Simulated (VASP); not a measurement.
Crystal: V.

```
CELL_PARAMETERS angstrom
-1.47500 1.47500 1.47500
1.47500 -1.47500 1.47500
1.47500 1.47500 -1.47500
ATOMIC_POSITIONS crystal
V 0.00000 0.00000 0.00000
```

```yaml
Program: VASP 6.6.1
Task: relaxation of cell and atoms
Functional: PBE
Potentials_or_basis: VASP PAW PBE potentials, release 64 (V_sv)
Cutoff: 500 eV
k_mesh: 10 × 10 × 10
Occupations: gaussian, width 0.1 eV
Spin: no spin polarisation
```

At the start: pressure 10.9 GPa; volume 12.84 Å³/atom.

Q: How do energy, volume and symmetry change on relaxing?

A: Over 3 steps the energy falls by 22.5 meV/atom and the volume is 13.54 Å³/atom (+5.4 %); space group Im-3m (No. 229, to 0.1 Å) before and after.

Step by step:
```csv
step,energy change (eV),largest force (eV/Å),pressure (GPa),volume (Å³)
1,0.0000,0.0000,10.90,12.84
2,0.0172,0.0000,-11.95,14.53
3,-0.0225,0.0000,-0.16,13.54
```

Final structure:
```xyz
1
Lattice="-1.5013 1.5013 1.5013 1.5013 -1.5013 1.5013 1.5013 1.5013 -1.5013" Properties=species:S:1:pos:R:3 pbc="T T T"
V     0.0000    0.0000    0.0000
```

The PBE cell relaxation behind this took 14 s of wall time on one MPI rank of Intel Xeon 8481C. Launch command: `mpirun -np 1 vasp_std > vasp.out`. The host was shared with other jobs.
